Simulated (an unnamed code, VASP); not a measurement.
# Two plane-wave programs on MnSb

Contents of INCAR:

```
SYSTEM = MnSb
ALGO     = Normal         ! electronic algorithm
EDIFF    = 1E-6           ! SCF threshold, eV
ENCUT    = 520            ! plane-wave cutoff, eV
GGA      = PE             ! functional
ISIF     = 2              ! what is computed and relaxed
ISMEAR   = 0              ! smearing method
ISPIN    = 2              ! spin polarisation
LASPH    = .True.         ! aspherical terms in the spheres
LCHARG   = .False.        ! write CHGCAR
LMAXMIX  = 4              ! l up to which the mixer works
LORBIT   = 11             ! projections on sites
LREAL    = .False.        ! projectors in reciprocal space
LWAVE    = .False.        ! write WAVECAR
MAGMOM   = 4 0            ! initial moments
NBANDS   = 20             ! bands
NELM     = 150            ! most SCF steps
PREC     = Accurate       ! precision mode
SIGMA    = 0.1            ! smearing width, eV
```

KPOINTS

```
k-points
0
Gamma
  12 12 12
  0 0 0
```

Contents of POSCAR:

```
MnSb
1.0
    3.3636440039      0.0000000000      0.0000000000
    0.0000000000      3.3636440039      0.0000000000
    0.0000000000      0.0000000000      3.3636440039
Mn Sb
1 1
Direct
    0.0000000000      0.0000000000      0.0000000000
    0.5000000000      0.5000000000      0.5000000000
```

Input for the unnamed code:

```yaml
crystal:
  lattice:
    - [3.3636440039, 0.0, 0.0]
    - [0.0, 3.3636440039, 0.0]
    - [0.0, 0.0, 3.3636440039]
  atoms:
    - { symbol: Mn, position: [0.0, 0.0, 0.0], spin: 4.0 }
    - { symbol: Sb, position: [0.5, 0.5, 0.5] }
basis:
  ecutwfc: 420
kpoints:
  mp_grid: { grid: [12, 12, 12] }
hamiltonian:
  xc: pbe
scf:
  occupations: { method: gaussian, width: 0.1 }
  lower_state_search: "off"
output:
  forces: true
  stress: true
  eigenvalues: true
  populations: true
magnetization:
  spin_polarized: true
```

Alike in both runs: task single point; functional PBE; k mesh 12 × 12 × 12; occupations gaussian, width 0.1 eV; collinear spin.

|  | VASP | unnamed code |
| --- | --- | --- |
| version | VASP 6.6.1 | unnamed code |
| potentials or method | VASP PAW PBE potentials, release 64 (Mn_pv, Sb) | scalar-relativistic, plane waves, PAW |
| plane-wave cutoff (eV) | 520 | 420 |
| valence electrons in the cell | 18 | 30 |

|  | VASP | unnamed code | unnamed code less VASP |
| --- | --- | --- | --- |
| gap on the k mesh at the Fermi level (eV) | none | none | - |
| pressure (GPa) | -0.1 | 0.0 | +0.06 |
| net moment per atom (μB) | 1.56 | 1.57 | +0.002 |
| size of the moment on the site where the two differ most (μB) | 3.23 | 3.29 | +0.059 |

Site moments also hang on the region over which each program counts them. A gap of «none» marks a metal or a gap that the smearing closes. VASP's potentials hold 18 valence electrons a cell and the unnamed code's 30, so a difference there can come from the potentials and not from the codes.

Neither program's run includes spin-orbit coupling.

Run times:

|  | unnamed code | VASP |
| --- | --- | --- |
| wall time | 8.1 s | not given |
| run on | 1 thread | 1 core |
| processor | Arm Neoverse V2 | Intel Xeon Platinum 8259CL (Skylake/Cascade Lake) |
| launch command | `dft run input.yaml --threads 1 --pin off --max-ram 2560MiB --backend cpu --events-out ev --progress --plain --runs-dir out` | `mpirun -np 1 vasp_std > vasp.out` |

Each time is that of a single run on a host shared with other jobs, which can slow it. A time includes anything else that the run computed. The unnamed code was a development build.
